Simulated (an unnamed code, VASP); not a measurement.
**Sn3Se2S: VASP beside the unnamed code**

```xyz
12
Lattice="6.3534 -6.0054 0.0000 6.3534 6.0054 0.0000 0.0000 0.0000 4.2412" Properties=species:S:1:pos:R:3 pbc="T T T"
Sn    8.3904   -1.5680    1.0603
Sn    4.3164   -1.5680    1.0603
Sn    6.3534    4.4769    1.0603
Sn    8.3904    1.5680    3.1809
Sn    4.3164    1.5680    3.1809
Sn    6.3534   -4.4769    3.1809
Se    2.1550    1.7061    1.0603
Se   10.5517    1.7061    1.0603
Se    2.1550   -1.7061    3.1809
Se   10.5517   -1.7061    3.1809
S     6.3534    1.8749    1.0603
S     6.3534   -1.8749    3.1809
```

Alike in both runs: functional PBE; k mesh 4 × 4 × 6; occupations gaussian, width 0.02 eV; no spin polarisation.

The unnamed code relaxed the structure, and its values are those at the end. VASP's run is a single point on that final structure, the one shown.

|  | VASP | unnamed code |
| --- | --- | --- |
| version | VASP 6.6.1 | unnamed code |
| potentials or method | VASP PAW PBE potentials, release 64 (Sn_d, Se, S) | scalar-relativistic, plane waves, PAW |
| plane-wave cutoff (eV) | 500 | 420 |
| valence electrons in the cell | 120 | 160 |

```tsv
	VASP	unnamed code	unnamed code less VASP
gap on the k mesh at the Fermi level (eV)	0.36	0.37	+0.010
least direct gap on the mesh (eV)	0.58	0.58	+0.004
pressure (GPa)	0.0	0.0	0.00
rms of the force components (eV/Å)	0.005	0.003	-0.0025
```

VASP's potentials hold 120 valence electrons a cell and the unnamed code's 160, so a difference there can come from the potentials and not from the codes.

How long it took:

- unnamed code: 289 s of wall time on 1 thread of an Arm Neoverse V2, started by `dft run input.yaml --threads 1 --pin off --max-ram 2560MiB --backend cpu --events-out ev --progress --plain --runs-dir out`.

Each run was timed once on a host shared with other jobs, which can slow it. The unnamed code's time covers its whole relaxation, of 5 steps. The unnamed code was a development build.
